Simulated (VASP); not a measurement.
# Ti2SnTe2 (Immm) in VASP: a series of runs

The runs below take Ti2SnTe2 through single point, with PBE.

Program: VASP 6.6.1. These are calculated values, not measurements. Logs are shortened: lines on timing, memory, paths and dates and some standing lists are left out, and cuts for length are marked.

## Step 1: The cell of the first run

The structure is orthorhombic, space group Immm (No. 71). The conventional cell has a = 3.424 Å, b = 7.360 Å, c = 10.335 Å, α = 90.00°, β = 90.00°, γ = 90.00°. Within 3.5 Å of Ti (site symmetry m2m) lie 3 Ti at 2.69 to 3.42 Å and 4 Te at 2.83 Å and 2 Sn at 2.90 Å. Within 3.8 Å of Sn (site symmetry mmm) lie 4 Ti at 2.90 Å and 2 Sn at 3.42 Å and 4 Te at 3.76 Å. Te (site symmetry mm2) has 4 Ti at 2.83 Å and 3 Te at 3.42 to 3.63 Å and 2 Sn at 3.76 Å within 3.8 Å.

The cell was generated, and may not be a known phase.

## Step 2: Single point, PBE

The input, INCAR:

```
SYSTEM = Ti2SnTe2
PREC = Accurate
ENCUT = 500
EDIFF = 1E-6
ISMEAR = 0
SIGMA = 0.2
LREAL = .FALSE.
LASPH = .TRUE.
NELM = 120
ALGO = Normal
ISIF = 2
LWAVE = .FALSE.
LCHARG = .TRUE.
GGA = PE
LELF = .TRUE.
LVHAR = .TRUE.
NBANDS = 33
GGA_COMPAT = .FALSE.
```

The input, KPOINTS:

```
Automatic mesh
0
G
  5 5 5
  0 0 0
```

The input, POSCAR:

```
Ti2SnTe2
1.0
   -1.7120237633      5.1676040360      3.6799367138
    1.7120237633     -5.1676040360      3.6799367138
    1.7120237633      5.1676040360     -3.6799367138
Ti Sn Te
2 1 2
Direct
    0.3175339449      0.8175339449      0.5000000000
    0.6824660551      0.1824660551      0.5000000000
    0.0000000000      0.0000000000      0.0000000000
    0.6757994998      0.5000000000      0.1757994998
    0.3242005002      0.5000000000      0.8242005002
```

Potentials or basis: VASP PAW PBE potentials, release 64 (Ti_sv, Sn_d, Te).

Started as:

```
$ cat potpaw_PBE.64/Ti_sv/POTCAR potpaw_PBE.64/Sn_d/POTCAR potpaw_PBE.64/Te/POTCAR > POTCAR
$ mpirun -np 1 vasp_std > vasp.out
```

OUTCAR:

```text
SYSTEM = Ti2SnTe2
   PREC = Accurate
   ENCUT = 500
   EDIFF = 1E-6
   ISMEAR = 0
   LREAL = .FALSE.
   LASPH = .TRUE.
   NELM = 120
   ISIF = 2
   GGA = PE

 ion  position               nearest neighbor table
   1  0.318  0.818  0.500-   2 2.69   5 2.83   4 2.83   4 2.83   5 2.83   3 2.90   3 2.90
   2  0.682  0.182  0.500-   1 2.69   4 2.83   5 2.83   4 2.83   5 2.83   3 2.90   3 2.90
   3  0.000  0.000  0.000-   1 2.90   2 2.90   1 2.90   2 2.90
   4  0.676  0.500  0.176-   2 2.83   1 2.83   2 2.83   1 2.83   5 3.63
   5  0.324  0.500  0.824-   1 2.83   2 2.83   2 2.83   1 2.83   4 3.63

  LATTYP: Found a body centered orthorhombic cell.
 ALAT       =     3.4240475266
 B/A-ratio  =     2.1494659085
 C/A-ratio  =     3.0184184044

  Lattice vectors:

 A1 = (   1.7120237633,  -5.1676040360,  -3.6799367138)
 A2 = (  -1.7120237633,  -5.1676040360,   3.6799367138)
 A3 = (  -1.7120237633,   5.1676040360,  -3.6799367138)

Analysis of symmetry for initial positions (statically):
=====================================================================
 Subroutine PRICEL returns:
 Original cell was already a primitive cell.

 Routine SETGRP: Setting up the symmetry group for a
 body centered orthorhombic supercell.

 Subroutine GETGRP returns: Found  8 space group operations
 (whereof  8 operations were pure point group operations)
 out of a pool of  8 trial point group operations.

The static configuration has the point symmetry D_2h.

Analysis of symmetry for dynamics (positions and initial velocities):
=====================================================================
 Subroutine PRICEL returns:
 Original cell was already a primitive cell.

 Routine SETGRP: Setting up the symmetry group for a
 body centered orthorhombic supercell.

 Subroutine GETGRP returns: Found  8 space group operations
 (whereof  8 operations were pure point group operations)
 out of a pool of  8 trial point group operations.

The dynamic configuration has the point symmetry D_2h.

 Subroutine INISYM returns: Found  8 space group operations
 (whereof  8 operations are pure point group operations),
 and found     1 'primitive' translations

----------------------------------------------------------------------------------------

                                     Primitive cell

  volume of cell :     130.2265

  direct lattice vectors                    reciprocal lattice vectors
    -1.712023763  5.167604036  3.679936714     0.000000000  0.096756639  0.135871902
     1.712023763 -5.167604036  3.679936714     0.292052021  0.000000000  0.135871902
     1.712023763  5.167604036 -3.679936714     0.292052021  0.096756639  0.000000000

  length of vectors
     6.570927717  6.570927717  6.570927717     0.166802341  0.322111094  0.307662526

  position of ions in fractional coordinates (direct lattice)
     0.317533945  0.817533945  0.500000000
     0.682466055  0.182466055  0.500000000
     0.000000000  0.000000000  0.000000000
     0.675799500  0.500000000  0.175799500
     0.324200500  0.500000000  0.824200500

  ion indices of the primitive-cell ions
   primitive index   ion index
                 1           1
                 2           2
                 3           3
                 4           4
                 5           5

----------------------------------------------------------------------------------------

 KPOINTS: Automatic mesh

Automatic generation of k-mesh.
 Grid dimensions read from file:
 generate k-points for:    5    5    5

 Generating k-lattice:

  Cartesian coordinates                     Fractional coordinates (reciprocal lattice)
     0.000000000  0.019351328  0.027174380     0.200000000 -0.000000000  0.000000000
     0.058410404  0.000000000  0.027174380     0.000000000  0.200000000  0.000000000
     0.058410404  0.019351328  0.000000000     0.000000000 -0.000000000  0.200000000

  Length of vectors
     0.033360468  0.064422219  0.061532505

  Shift w.r.t. Gamma in fractional coordinates (k-lattice)
     0.000000000  0.000000000  0.000000000

 Subroutine IBZKPT returns following result:
 ===========================================

 Found     27 irreducible k-points:

 Following reciprocal coordinates:
            Coordinates               Weight
  0.000000  0.000000  0.000000      1.000000
  0.200000  0.000000 -0.000000      4.000000
  0.400000  0.000000  0.000000      4.000000
 -0.000000  0.200000  0.000000      4.000000
  0.200000  0.200000  0.000000      8.000000
  0.400000  0.200000  0.000000      8.000000
[... 16 lines left out ...]
 -0.400000 -0.200000  0.200000      4.000000
 -0.200000 -0.200000  0.200000      2.000000
 [... further k-points ...]
   k-points           NKPTS =     27   k-points in BZ     NKDIM =     27   number of bands    NBANDS=     33
   number of dos      NEDOS =    301   number of ions     NIONS =      5
   total plane-waves  NPLWV = 110592
   dimension x,y,z NGX =    48 NGY =   48 NGZ =   48
   dimension x,y,z NGXF=    96 NGYF=   96 NGZF=   96
   ions per type =               2   1   2
   NGX,Y,Z   is equivalent  to a cutoff of  12.14, 12.14, 12.14 a.u.
   NGXF,Y,Z  is equivalent  to a cutoff of  24.29, 24.29, 24.29 a.u.
 SYSTEM =  Ti2SnTe2
   PREC   = accura    normal or accurate (medium, high low for compatibility)
   ISTART =      0    job   : 0-new  1-cont  2-samecut
   ICHARG =      2    charge: 1-file 2-atom 10-const
   ISPIN  =      1    spin polarized calculation?
   LNONCOLLINEAR =      F non collinear calculations
   LSORBIT =      F    spin-orbit coupling
   LASPH  =      T    aspherical Exc in radial PAW
   ENCUT  =  500.0 eV  36.75 Ry    6.06 a.u.  11.98 11.98 11.98*2*pi/ulx,y,z
   NELM   =    120;   NELMIN=  2; NELMDL= -5     # of ELM steps
   EDIFF  = 0.1E-05   stopping-criterion for ELM
   LREAL  =      F    real-space projection
   EDIFFG = 0.1E-04   stopping-criterion for IOM
   NSW    =      0    number of steps for IOM
   IBRION =     -1    ionic relax: 0-MD 1-quasi-New 2-CG
   NFREE  =      0    steps in history (QN), initial steepest desc. (CG)
   ISIF   =      2    stress and relaxation
   ISYM   =      2    0-nonsym 1-usesym 2-fastsym
   POTIM  = 0.5000    time-step for ionic-motion
   TEBEG  =    0.0;   TEEND  =   0.0 temperature during run
   PSTRESS=    0.0 pullay stress
   NELECT =      50.0000    total number of electrons
   NUPDOWN=      -1.0000    fix difference up-down
   EMIN   =  10.00;   EMAX   =-10.00  energy-range for DOS
   EFERMI =   0.00;   METHOD = LEGACY
   ISMEAR =     0;   SIGMA  =   0.20  broadening in eV -4-tet -1-fermi 0-gaus
   EFERMI_NEDOS =   21; number of points for ismear=-14 and -15
   IALGO  =     38    algorithm
   IMIX   =      4    mixing-type and parameters
     AMIX     =   0.40;   BMIX     =  1.00
     AMIX_MAG =   1.60;   BMIX_MAG =  1.00
  volume/ion in A,a.u.               =      26.05       175.76
  Fermi-wavevector in a.u.,A,eV,Ry     =   1.189867  2.248522 19.262900  1.415783
  Thomas-Fermi vector in A             =   2.325965
   LORBIT       =      0    0 simple, 1 ext, 2 COOP (PROOUT), +10 PAW based schemes
   GGA     = PE    functional components
   LHFCALC =     F    Hartree Fock is set to
   AEXX    =    0.0000 exact exchange contribution
   IVDW    =     0    specifies the selected vdW correction
   LEPSILON=     F    determine dielectric tensor
   LRPA    =     F    only Hartree local field effects (RPA)
 non-spin polarized calculation
 Gauss-broadening in eV      SIGMA  =   0.20
  energy-cutoff  :      500.00
  volume of cell :      130.23
 maximum number of plane-waves:      3327
   NGX = 23   NGY = 23   NGZ = 23

 number of electron      50.0000015 magnetization

 Free energy of the ion-electron system (eV)
  ---------------------------------------------------
  ext. energy  EPLUGINS =         0.00000000
  ---------------------------------------------------
  free energy    TOTEN  =       -27.39915274 eV

  energy without entropy =      -27.31450627  energy(sigma->0) =      -27.35682951

 E-fermi :   7.2110     XC(G=0):  -9.9258

 val. band max:        7.1992251958   @ k =   0.4000   0.0000   0.0000
 cond. band min:       7.2245137578   @ k =  -0.4000   0.4000   0.4000
 fundamental gap:      0.0252885620
 Fermi energy:         7.2109579046

 k-point     1 :       0.0000    0.0000    0.0000
  band No.  band energies     occupation
      1     -50.0388      2.00000
      2     -49.9889      2.00000
      3     -26.5022      2.00000
      4     -26.4529      2.00000
      5     -26.3199      2.00000
      6     -26.2703      2.00000
[... 25 lines left out ...]
     32       9.8358      0.00000
     33      10.3977      0.00000

 k-point     2 :       0.2000    0.0000   -0.0000
  band No.  band energies     occupation
      1     -50.0388      2.00000
      2     -49.9889      2.00000
      3     -26.5023      2.00000
      4     -26.4529      2.00000
      5     -26.3192      2.00000
      6     -26.2704      2.00000
[... 25 lines left out ...]
     32       9.7544      0.00000
     33      10.3670      0.00000

 k-point     3 :       0.4000    0.0000    0.0000
  band No.  band energies     occupation
      1     -50.0387      2.00000
      2     -49.9889      2.00000
      3     -26.5024      2.00000
      4     -26.4528      2.00000
      5     -26.3179      2.00000
      6     -26.2707      2.00000
[... 25 lines left out ...]
     32       9.7010      0.00000
     33       9.8417      0.00000

 k-point     4 :      -0.0000    0.2000    0.0000
  band No.  band energies     occupation
      1     -50.0368      2.00000
      2     -49.9871      2.00000
      3     -26.4983      2.00000
      4     -26.4501      2.00000
      5     -26.3154      2.00000
      6     -26.2985      2.00000
[... 673 lines left out ...]
     32       9.4776      0.00000
     33       9.8575      0.00000

 k-point    23 :      -0.4000   -0.2000    0.2000
  band No.  band energies     occupation
      1     -50.0387      2.00000
      2     -49.9889      2.00000
      3     -26.5024      2.00000
      4     -26.4528      2.00000
      5     -26.3179      2.00000
      6     -26.2707      2.00000
[... 25 lines left out ...]
     32       9.7322      0.00000
     33       9.8738      0.00000

 k-point    24 :      -0.2000   -0.2000    0.2000
  band No.  band energies     occupation
      1     -50.0387      2.00000
      2     -49.9889      2.00000
      3     -26.5023      2.00000
      4     -26.4529      2.00000
      5     -26.3179      2.00000
      6     -26.2707      2.00000
[... 25 lines left out ...]
     32       9.7273      0.00000
     33      10.3678      0.00000

 [... further k-points ...]

------------------------ aborting loop because EDIFF is reached ----------------------------------------

  FORCE on cell =-STRESS in cart. coord.  units (eV):
  Direction    XX          YY          ZZ          XY          YZ          ZX
  --------------------------------------------------------------------------------------
  -------------------------------------------------------------------------------------
  Total       -0.1253195      0.1510325     -0.1714657      0.0000000      0.0000000      0.0000000
  in kB       -1.5418062      1.8581532     -2.1095436      0.0000000      0.0000000      0.0000000
  external PRESSURE =      -0.5977322 kB  Pullay stress =       0.0000000 kB

 VOLUME and BASIS-vectors are now :
 -----------------------------------------------------------------------------
  energy-cutoff  :      500.00
  volume of cell :      130.23
      direct lattice vectors                 reciprocal lattice vectors
    -1.712023763  5.167604036  3.679936714     0.000000000  0.096756639  0.135871902
     1.712023763 -5.167604036  3.679936714     0.292052021  0.000000000  0.135871902
     1.712023763  5.167604036 -3.679936714     0.292052021  0.096756639  0.000000000

 POSITION                                       TOTAL-FORCE (eV/Angst)
 -----------------------------------------------------------------------------------
      1.71202      0.00000      2.33701        -0.000000      0.000000      0.002253
      0.00000      5.16760      1.34293        -0.000000     -0.000000     -0.002253
      0.00000      0.00000      0.00000         0.000000      0.000000      0.000000
      0.00000      1.81692      3.67994        -0.000000     -0.022320      0.000000
      1.71202      3.35068      0.00000         0.000000      0.022320     -0.000000
 -----------------------------------------------------------------------------------
    total drift:                                0.000000      0.000000     -0.000000

  FREE ENERGIE OF THE ION-ELECTRON SYSTEM (eV)
  ---------------------------------------------------
  free  energy   TOTEN  =       -27.3991527373 eV

  energy  without entropy=      -27.3145062749  energy(sigma->0) =      -27.35682951
```

It took 2.9 min on 1 thread of Intel Xeon 8481C, shared host; peak memory 0.38 GiB.

What came out:

```yaml
Free_energy: -27.3992 eV
Pressure: -0.1 GPa
Largest_force: 0.022 eV/Å
Band_gap_on_the_k_mesh: zero (bands 25 and 26 overlap by 0.42 eV)
```

Forces on the atoms (eV/Å):
```
Ti   0.000  0.000  0.002
Ti   0.000  0.000 -0.002
Sn   0.000  0.000  0.000
Te   0.000 -0.022  0.000
Te   0.000  0.022  0.000
```

Caveat: the k points lie up to 0.39 Å⁻¹ apart; spin-orbit coupling is left out, which moves the levels of the heavy elements.

(Part 1 of 2 ends here.)

The gap in the log of VASP goes by the Fermi energy; the results here count the filled bands.